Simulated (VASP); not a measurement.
ZrPb: single point with LDA

Crystal: ZrPb.

```
Zr Pb
1.0
     3.66156    0.00000    0.00000
     0.00000    3.66156    0.00000
     0.00000    0.00000    3.66156
Zr Pb
1 1
Direct
  0.00000 0.00000 0.00000
  0.50000 0.50000 0.50000
```

```yaml
Program: VASP 6.6.1
Task: single point
Functional: LDA
Potentials_or_basis: VASP PAW LDA potentials, release 64 (Zr_sv, Pb_d)
Cutoff: 500 eV
k_mesh: 6 × 6 × 6
Occupations: gaussian, width 0.05 eV
Spin: no spin polarisation
Dipole_correction: no
Further_INCAR_settings: ALGO = Normal; EDIFF = 1e-06; NBANDS = 20
```

The pressure is -7.5 GPa and the band gap on the k mesh is zero (bands 13 and 14 overlap by 2.51 eV).

Levels at points of the mesh, in eV from the Fermi level:
```csv
k point,band 11,band 12,band 13,band 14,band 15,band 16
"(0.00, 0.00, 0.00)",-0.94,-0.94,2.10,2.10,2.10,2.27
"(0.50, 0.00, 0.00)",-5.04,-0.69,-0.42,-0.42,2.20,3.29
"(0.50, 0.50, 0.00)",-2.46,-2.46,-0.92,1.23,1.23,2.72
"(0.50, 0.50, 0.50)",-3.47,-3.47,-3.47,3.45,3.45,3.63
```

Wall time 16 s on 1 thread of Intel Xeon 8481C, on a shared host, peak memory 0.15 GiB.

Caveat: the cell stands under tension; spin-orbit coupling is left out, which moves the levels of the heavy elements.
